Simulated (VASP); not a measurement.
Here is a VASP 6.6.1 calculation.

The input INCAR:

```
SYSTEM = Mg2Si
PREC = Accurate
ENCUT = 600
EDIFF = 1E-6
ISMEAR = 0
SIGMA = 0.01
LREAL = .False.
LASPH = .True.
NELM = 120
ALGO = Normal
ISIF = 2
LWAVE = .False.
LCHARG = .False.
GGA = CA
NBANDS = 11
GGA_COMPAT = .False.
```

File KPOINTS:

```
regular mesh
0
Gamma
  6 6 6
  0 0 0
```

Contents of POSCAR:

```
Mg2Si
1.0
    0.0000000000      3.1689705500      3.1689705500
    3.1689705500      0.0000000000      3.1689705500
    3.1689705500      3.1689705500      0.0000000000
Mg Si
2 1
Direct
    0.2500000000      0.2500000000      0.2500000000
    0.7500000000      0.7500000000      0.7500000000
    0.0000000000      0.0000000000      0.0000000000
```

Potentials or basis: VASP PAW LDA potentials, release 64 (Mg, Si).

Command:

```bash
$ cat potpaw_LDA.64/Mg/POTCAR potpaw_LDA.64/Si/POTCAR > POTCAR
$ mpirun -np 1 vasp_std > vasp.out
```

Estimate the band gap on the k mesh.

0.15 eV (least direct gap 1.78 eV).

What does it give for the pressure?

-2.3 GPa.

Caveat: semilocal functionals underestimate gaps, and a narrow one can read as zero. A k mesh can miss the band edges.

Time and hardware: the LDA single point behind this (3 atoms in its input) needed 9 s on one MPI rank of Intel Xeon 8259CL. The host was shared with other jobs, which can slow a run.
